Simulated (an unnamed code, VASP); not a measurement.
Ni3Ge in VASP and in the unnamed code

INCAR

```
SYSTEM = Ni3Ge
PREC = Accurate
ENCUT = 520
EDIFF = 1E-7
ISMEAR = 0
SIGMA = 0.15
LREAL = .FALSE.
LASPH = .TRUE.
NELM = 60
ALGO = Fast
ISIF = 2
LWAVE = .FALSE.
LCHARG = .FALSE.
GGA = PS
NBANDS = 54
```

KPOINTS

```
regular mesh
0
G
  12 12 12
  0 0 0
```

The input POSCAR:

```
Ni3Ge
1.0
   -3.5249142746      0.0000000000     -3.5249142746
    0.0000000000     -3.5249142746     -3.5249142746
   -3.5249142746     -3.5249142746      0.0000000000
Ni Ge
6 2
Direct
    0.4921919742     -0.0078080258      0.0078080258
   -0.0078080258      0.4921919742      0.5078080258
    0.4921919742     -0.0078080258      0.5078080258
   -0.0078080258      0.4921919742      0.0078080258
    0.0106385566      0.0106385566      0.4893614434
    0.5106385566      0.5106385566     -0.0106385566
    0.0040223890      0.0040223890     -0.0040223890
    0.5040223890      0.5040223890      0.4959776110
```

Input for the unnamed code:

```yaml
crystal:
  lattice:
    - [-3.5249142746, 0.0, -3.5249142746]
    - [0.0, -3.5249142746, -3.5249142746]
    - [-3.5249142746, -3.5249142746, 0.0]
  atoms:
    - { symbol: Ni, position: [0.4921919742, -0.0078080258, 0.0078080258] }
    - { symbol: Ni, position: [-0.0078080258, 0.4921919742, 0.5078080258] }
    - { symbol: Ni, position: [0.4921919742, -0.0078080258, 0.5078080258] }
    - { symbol: Ni, position: [-0.0078080258, 0.4921919742, 0.0078080258] }
    - { symbol: Ni, position: [0.0106385566, 0.0106385566, 0.4893614434] }
    - { symbol: Ni, position: [0.5106385566, 0.5106385566, -0.0106385566] }
    - { symbol: Ge, position: [0.004022389, 0.004022389, -0.004022389] }
    - { symbol: Ge, position: [0.504022389, 0.504022389, 0.495977611] }
basis:
  ecutwfc: 420
kpoints:
  mp_grid: { grid: [12, 12, 12] }
hamiltonian:
  xc: pbesol
scf:
  occupations: { method: gaussian, width: 0.15 }
output:
  forces: true
  stress: true
  eigenvalues: true
```

Change from the starting cell: mode 21 (298.8 1/cm) frozen in, largest displacement +0.075 Å.

Alike in both runs: task single point; functional PBEsol; k mesh 12 × 12 × 12; occupations gaussian, width 0.15 eV; no spin polarisation.

```csv
,VASP,unnamed code
version,VASP 6.6.1,unnamed code
potentials or method,"VASP PAW PBE potentials, release 64 (Ni, Ge_d)","scalar-relativistic, plane waves, PAW"
plane-wave cutoff (eV),520,420
valence electrons in the cell,88,136
```

```csv
,VASP,unnamed code,unnamed code less VASP
gap on the k mesh at the Fermi level (eV),none,none,-
pressure (GPa),1.9,1.7,-0.22
rms of the force components (eV/Å),0.634,0.638,+0.0034
```

VASP's potentials were made for PBE, not for PBEsol. Atom by atom the forces differ by 0.005 eV/Å (rms over components). A gap of «none» marks a metal or a gap that the smearing closes. The functional is the same, so the differences come from potentials, cutoffs and numerics. VASP's potentials hold 88 valence electrons a cell and the unnamed code's 136, so a difference there can come from the potentials and not from the codes.

Run times:

|  | VASP | unnamed code |
| --- | --- | --- |
| wall time | not given | 23 s |
| run on | 1 core | 2 threads |
| processor | Intel Xeon 8259CL | AMD EPYC 9R45 (Zen 5) |
| launch command | `mpirun -np 1 vasp_std > vasp.out` | `dft run input.yaml --threads 2 --pin off --max-ram 5120MiB --backend cpu --events-out ev --progress --plain --runs-dir out` |

Each time is that of a single run on a shared host, so it is rough. A time includes anything else that the run computed. The unnamed code was a development build.
